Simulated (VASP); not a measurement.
Wanted: the native input for a VASP 6.6.1 run.

```
Task                   : single point
Functional             : PBE
Potentials or basis    : VASP PAW PBE potentials, release 64 (Al, Fe, Co)
Cutoff                 : 520 eV
k mesh                 : 6 × 6 × 6
Occupations            : gaussian, width 0.2 eV
Spin                   : no spin polarisation
Dipole correction      : no
Further INCAR settings : ALGO = Normal; EDIFF = 1e-06; NBANDS = 34
```

The structure of Al4FeCo3 lies in POSCAR:

```
Al4FeCo3
1.0
   -2.8541907000      2.8541907000      2.8541907000
    2.8541907000     -2.8541907000      2.8541907000
    2.8541907000      2.8541907000     -2.8541907000
Al Fe Co
4 1 3
Direct
    0.0000000000      0.5000000000      1.0000000000
    0.5000000000      0.5000000000      0.5000000000
    1.0000000000      1.0000000000      0.5000000000
    0.5000000000      0.0000000000      0.0000000000
    0.0000000000      0.0000000000      0.0000000000
    0.5000000000      0.0000000000      0.5000000000
    0.5000000000      0.5000000000      0.0000000000
    0.0000000000      0.5000000000      0.5000000000
```

One way to write it, as run:

INCAR

```
PREC = Accurate
ENCUT = 520
EDIFF = 1E-6
ISMEAR = 0
SIGMA = 0.2
LREAL = False
LASPH = True
NELM = 60
ALGO = Normal
ISIF = 2
LWAVE = False
LCHARG = False
GGA = PE
NBANDS = 34
```

KPOINTS

```
Automatic mesh
0
Gamma
  6 6 6
```

Potentials or basis: VASP PAW PBE potentials, release 64 (Al, Fe, Co).

Launch:

```sh
$ cat potpaw_PBE.64/Al/POTCAR potpaw_PBE.64/Fe/POTCAR potpaw_PBE.64/Co/POTCAR > POTCAR
$ mpirun -np 1 vasp_std > vasp.out
```

Results of the run:

* Pressure: 0.0 GPa
* Band gap on the k mesh: zero (an odd number of electrons rules out a gap without spin polarisation)

Caveat: the run has no spin polarisation.

Wall time 43 s on 1 thread of AMD EPYC 9R45 96-Core Processor (Zen 5), with other jobs on the host, peak memory 0.23 GiB.
